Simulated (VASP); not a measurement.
Runs of VASP 6.6.1 on ScF3. The structure is that of space group Pm-3m (No. 221), or close to it. The cells are those of the table. 

```tsv
cell	gap on the mesh (eV)	pressure (GPa)
a = 4.046 Å, 4 atoms	6.06	(c)
a = 4.142 Å, 4 atoms	5.70	-9.8
a = 3.944 Å, 4 atoms	6.44	3.1
a = 4.012 Å, 4 atoms	(b)	(a)
a = 4.078 Å, 4 atoms	5.94	-6.6
```

Alike in all rows: task single point; level LDA; potentials or basis VASP PAW LDA potentials, release 64 (Sc_sv, F); no spin polarisation; k mesh 6 × 6 × 6; cutoff (eV) 600; smearing gaussian 0.01 eV.

Fill in the values left out.

(a) -2.4; (b) 6.19; (c) -4.7.

Caveats: the cell stands under tension (at least some runs); the cell stands under pressure (at least some runs).

A k mesh can miss the band edges.

Cost: 5 timed runs behind this (LDA single point; inputs of 4 atoms) needed 12 to 20 s of wall time each (median 13 s), on one MPI rank of Intel Xeon 8481C. Launch command: `mpirun -np 1 vasp_std > vasp.out`. The hosts were shared with other jobs.
